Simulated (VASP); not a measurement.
Input of a VASP 6.6.1 run:

The input INCAR:

```
SYSTEM = LiSi54
PREC = Accurate
ENCUT = 520
EDIFF = 1E-6
ISMEAR = 0
SIGMA = 0.01
LREAL = Auto
LASPH = .True.
NELM = 100
ALGO = Normal
ISIF = 2
LWAVE = .False.
LCHARG = .True.
GGA = PE
LELF = .True.
LVHAR = .True.
NELECT = 218.0
NBANDS = 142
LUSENCCL = .False.
```

Contents of KPOINTS:

```
Automatic mesh
0
Gamma
  2 2 2
  0 0 0
```

File POSCAR:

```
LiSi54
1.0
    8.2051406440      0.0000000000      8.2051406440
    8.2051406440      8.2051406440      0.0000000000
    0.0000000000      8.2051406440      8.2051406440
Si Li
54 1
Direct
    0.2499868468      0.2497848278      0.2496136561
    0.2501163524      0.5820498707      0.2498385506
    0.2501025515      0.9171386573      0.2498445777
    0.5822390675      0.2498867418      0.2498503918
    0.5831577800      0.5829483998      0.2500557081
    0.5822687978      0.9171110461      0.2498047151
    0.9173309291      0.2498896615      0.2498446795
    0.9173321976      0.5820717282      0.2497888006
    0.9139239316      0.9137140754      0.2577713558
    0.2501204131      0.2499371508      0.5819504288
    0.2503818959      0.5829329764      0.5828263146
    0.2501376121      0.9171142244      0.5819029002
    0.5831732361      0.2501742724      0.5827969108
    0.5831387974      0.5829548227      0.5827826119
    0.5821633510      0.9174680820      0.5819682835
    0.9173180459      0.2499832319      0.5818726732
    0.9176649006      0.5820088500      0.5819312354
    0.9176763014      0.9174427191      0.5820334897
    0.2501638757      0.2499427536      0.9169740199
    0.2501384390      0.5820923170      0.9169312873
    0.2579588769      0.9137608649      0.9136316592
    0.5822914142      0.2499338392      0.9169421103
    0.5821813328      0.5819260388      0.9174348986
    0.5821577870      0.9175020336      0.9174255135
    0.9139413476      0.2577581689      0.9136500295
    0.9177163745      0.5819307638      0.9174496189
    0.9139630545      0.9137643064      0.9136122035
    0.1667880313      0.1665951533      0.1664310528
    0.1667811875      0.4993691925      0.1663995309
    0.1677870626      0.8319251035      0.1674918233
    0.4995668104      0.1665657084      0.1664002262
    0.4999352819      0.4996919630      0.1669629569
    0.4999256395      0.8324968706      0.1669506443
    0.8321051007      0.1675621201      0.1675158415
    0.8327091871      0.4997045612      0.1669728291
    0.8321321889      0.8319527037      0.1674580369
    0.1667708097      0.1665836201      0.4991997624
    0.1671874790      0.4997588752      0.4996458358
    0.1672128136      0.8324728849      0.4996509064
    0.4999418156      0.1669948129      0.4996606555
    0.4999502982      0.4997468577      0.4996224510
    0.4999689894      0.8324954348      0.4996088848
    0.8327247160      0.1669792714      0.4996542740
    0.8326883662      0.4997924104      0.4995854953
    0.8313226764      0.8311680662      0.5054888771
    0.1677791494      0.1675919954      0.8318295841
    0.1672378655      0.4997497973      0.8323662098
    0.1677957255      0.8319618664      0.8317697560
    0.4999695350      0.1670326582      0.8323439657
    0.4999491312      0.4997373227      0.8323363097
    0.5056701828      0.8311030059      0.8311370651
    0.8321645784      0.1676015234      0.8317572999
    0.8313548400      0.5054690407      0.8311009010
    0.8313291568      0.8310927842      0.8312062493
   -0.0001195543     -0.0003195720     -0.0001564568
```

Potentials or basis: VASP PAW PBE potentials, release 64 (Si, Li_sv).

Run with:

```console
$ cat potpaw_PBE.64/Si/POTCAR potpaw_PBE.64/Li_sv/POTCAR > POTCAR
$ mpirun -np 1 vasp_std > vasp.out
```

What does it give for the largest force?

0.006 eV/Å.

Forces on the atoms (eV/Å):
```
Si  -0.001 -0.002 -0.002
Si   0.000 -0.001  0.000
Si   0.003  0.000 -0.001
Si   0.000  0.000  0.000
Si  -0.004 -0.004 -0.002
Si  -0.001  0.001 -0.003
Si   0.002 -0.002  0.001
Si   0.000 -0.002  0.000
Si  -0.002  0.003  0.003
Si   0.000 -0.001 -0.001
Si   0.000 -0.004 -0.002
Si   0.002 -0.001 -0.001
Si   0.000 -0.002 -0.002
Si   0.000 -0.002  0.000
Si   0.001  0.000  0.001
Si  -0.001 -0.001  0.001
Si   0.000  0.001  0.001
Si   0.002 -0.001 -0.002
Si   0.000  0.002  0.003
Si  -0.003 -0.001  0.003
Si   0.003  0.000  0.005
Si  -0.004  0.000 -0.002
Si   0.003  0.002  0.000
Si  -0.001  0.000  0.000
Si   0.003  0.004 -0.001
Si  -0.001  0.001  0.000
Si  -0.002 -0.002 -0.001
Si  -0.002  0.001  0.000
Si   0.001  0.000  0.001
Si   0.000  0.001  0.002
Si   0.000  0.000  0.000
Si   0.005  0.001 -0.002
Si   0.000 -0.001 -0.002
Si   0.002  0.002  0.001
Si   0.000 -0.001 -0.001
Si  -0.003  0.001  0.002
Si  -0.001  0.000  0.001
Si   0.000  0.000  0.001
Si   0.000  0.003  0.000
Si  -0.002  0.001  0.002
Si   0.000 -0.001  0.000
Si  -0.002  0.001  0.000
Si  -0.001  0.001  0.000
Si  -0.001  0.002  0.002
Si   0.002 -0.002 -0.001
Si   0.002  0.001  0.000
Si  -0.001  0.001  0.000
Si  -0.001 -0.001  0.000
Si   0.000  0.000  0.002
Si   0.001  0.000  0.000
Si  -0.001  0.002 -0.001
Si   0.000  0.000 -0.002
Si  -0.002  0.000  0.002
Si   0.004  0.001  0.000
Li   0.001 -0.003 -0.004
```

Caveat: the cell carries a net charge on a neutralising background, which shifts energy and pressure; the cell differs from its parent crystal (with an interstitial atom, then relaxed in part).

The PBE single point behind this (55 atoms in its input) took 5.2 min of wall time on one NVIDIA H100 GPU, with one MPI rank of AMD EPYC 7R13 (Zen 3). The host and GPU were shared with other jobs.
